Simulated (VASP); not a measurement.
NaC3O3: electric field gradients with PBE

The system is NaC3O3.

```xyz
28
Lattice="0.0000 5.7417 7.1604 3.9624 0.0000 7.1604 3.9624 5.7417 0.0000" Properties=species:S:1:pos:R:3 pbc="T T T"
Na    1.9812    4.5780    3.5802
Na    1.9812    1.1637    3.5802
Na    3.9624    9.7764    7.1604
Na    3.9624    1.7071    7.1604
C     5.9436    8.6126    9.2746
C     5.9436    8.6126   12.2066
C     3.9624    5.7417    8.6264
C     3.9624    5.7417    5.6944
C     7.2061    8.5558   10.0171
C     7.2061    8.6695   11.4641
C     4.6811    8.5558   11.4641
C     4.6811    8.6695   10.0171
C     2.6999    5.7986    7.8839
C     2.6999    5.6849    6.4369
C     5.2249    5.7986    6.4369
C     5.2249    5.6849    7.8839
O     5.9436    8.6126   13.4575
O     5.9436    8.6126    8.0237
O     3.9624    5.7417    4.4435
O     3.9624    5.7417    9.8773
O     3.5951    2.6568    4.9102
O     3.5951    8.8267    9.4106
O     4.3297    2.6568    9.4106
O     4.3297    8.8267    4.9102
O     6.3109    5.9558    5.8304
O     6.3109    5.5277    8.4904
O     1.6139    5.9558    8.4904
O     1.6139    5.5277    5.8304
```

```
Program                : VASP 6.6.1
Task                   : electric field gradients
Functional             : PBE
Potentials or basis    : VASP PAW PBE potentials, release 64 (Na_pv, C, O)
Cutoff                 : 520 eV
k mesh                 : 5 × 5 × 5
Occupations            : fermi-dirac, width 0.05 eV
Spin                   : no spin polarisation
Dipole correction      : no
Further INCAR settings : LREAL = Auto; ALGO = Normal; EDIFF = 1e-08; NBANDS = 94
```

The pressure is 3.5 GPa and the largest force is 0.729 eV/Å. The band gap on the k mesh is 1.00 eV (least direct gap 1.16 eV). The largest electric field gradient by atom is Na -4.4; C +43.2, +43.9 (each value once); O -160.9, -162.1 (each value once) V/Å².

Forces in eV/Å, atoms in the order of the input:
```
Na   0.000 -0.039  0.000
Na   0.000  0.039  0.000
Na   0.000  0.039  0.000
Na   0.000 -0.039  0.000
C    0.000  0.000  0.179
C    0.000  0.000 -0.179
C    0.000  0.000 -0.179
C    0.000  0.000  0.179
C    0.085 -0.551 -0.470
C    0.085  0.551  0.470
C   -0.085 -0.551  0.470
C   -0.085  0.551 -0.470
C   -0.085  0.551  0.470
C   -0.085 -0.551 -0.470
C    0.085  0.551 -0.470
C    0.085 -0.551  0.470
O    0.000  0.000  0.446
O    0.000  0.000 -0.446
O    0.000  0.000 -0.446
O    0.000  0.000  0.446
O   -0.224  0.118  0.173
O   -0.224 -0.118 -0.173
O    0.224  0.118 -0.173
O    0.224 -0.118  0.173
O    0.224 -0.118 -0.173
O    0.224  0.118  0.173
O   -0.224 -0.118  0.173
O   -0.224  0.118 -0.173
```

Stress tensor (GPa, compression positive):
```
3.87 0.00 0.00
0.00 1.25 0.00
0.00 0.00 5.39
```

Levels at points of the mesh, in eV from the valence-band top:
```csv
k point,band 70,band 71,band 72,band 73,band 74,band 75,band 76,band 77,band 78,band 79
"(0.00, 0.00, 0.00)",-1.32,-0.34,-0.33,-0.29,-0.10,1.15,1.22,1.52,1.59,4.41
```

Electric field gradients, principal values (V/Å²):
```csv
atom,least,middle,greatest (by size)
1 Na,1.156,3.253,-4.409
2 Na,1.154,3.253,-4.407
3 Na,1.156,3.253,-4.409
4 Na,1.154,3.253,-4.407
5 C,-14.892,-28.272,43.164
6 C,-14.893,-28.272,43.165
7 C,-14.892,-28.272,43.164
8 C,-14.893,-28.272,43.165
9 C,-14.882,-29.007,43.889
10 C,-14.881,-29.007,43.888
11 C,-14.882,-29.008,43.890
12 C,-14.881,-29.007,43.889
13 C,-14.882,-29.007,43.889
14 C,-14.881,-29.007,43.888
15 C,-14.882,-29.008,43.890
16 C,-14.881,-29.007,43.889
17 O,78.580,82.339,-160.919
18 O,78.580,82.339,-160.919
19 O,78.580,82.339,-160.919
20 O,78.580,82.339,-160.919
21 O,77.013,85.113,-162.125
22 O,77.010,85.113,-162.123
23 O,77.014,85.111,-162.125
24 O,77.009,85.113,-162.121
25 O,77.013,85.113,-162.125
26 O,77.010,85.113,-162.123
27 O,77.014,85.111,-162.125
28 O,77.009,85.113,-162.121
```

It took 10 min on 4 MPI ranks on Intel(R) Xeon(R) Platinum 8259CL CPU @ 2.50GHz (Skylake/Cascade Lake), with other jobs on the host, peak memory 0.85 GiB a rank.

Caveat: the cell stands under pressure; without QUAD_EFG the Cq values of the log hold for a quadrupole moment of 1 mb, not for the nuclei. A k mesh can miss the band edges.
